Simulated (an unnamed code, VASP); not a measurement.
# NbP: VASP beside the unnamed code

```
Nb P
1.0
    -1.60658    1.60658    5.48542
     1.60658   -1.60658    5.48542
     1.60658    1.60658   -5.48542
Nb P
2 2
Cartesian
  0.0000 0.0000 8.2285
  0.0000 1.6066 0.0004
  0.0000 0.0000 3.6488
  1.6066 0.0000 0.9061
```

Change from the starting cell: strain -0.040 along x and y, -0.040 along z, atoms carried along.

Alike in both runs: task single point; functional PBE; k mesh 20 × 20 × 20; occupations gaussian, width 0.15 eV; no spin polarisation.

```csv
,VASP,unnamed code
version,VASP 6.6.1,unnamed code
potentials or method,"VASP PAW PBE potentials, release 64 (Nb_sv, P)","scalar-relativistic, plane waves, PAW"
plane-wave cutoff (eV),520,420
valence electrons in the cell,36,36
```

```tsv
	VASP	unnamed code	unnamed code less VASP
gap on the k mesh at the Fermi level (eV)	none	none	-
pressure (GPa)	29.6	30.1	+0.59
traceless stress, the component that is largest in VASP (GPa)	-3.09	-3.12	-0.031
rms of the force components (eV/Å)	0.033	0.034	+0.0014
```

Atom by atom the forces differ by 0.001 eV/Å (rms over components). A gap of «none» marks a metal or a gap that the smearing closes. Both programs put the cell under a high pressure, so it lies far from rest at this level.

Time and hardware:

- unnamed code: 8.4 s of wall time on 2 threads of an AMD EPYC 9R45 (Zen 5), started by `dft run input.yaml --threads 2 --pin off --max-ram 5120MiB --backend cpu --events-out ev --progress --plain --runs-dir out`.

Each time is that of a single run on a shared host, so it is rough. A run may also have computed things that aren't shown. The unnamed code was a development build. These times show the scale of the cost.
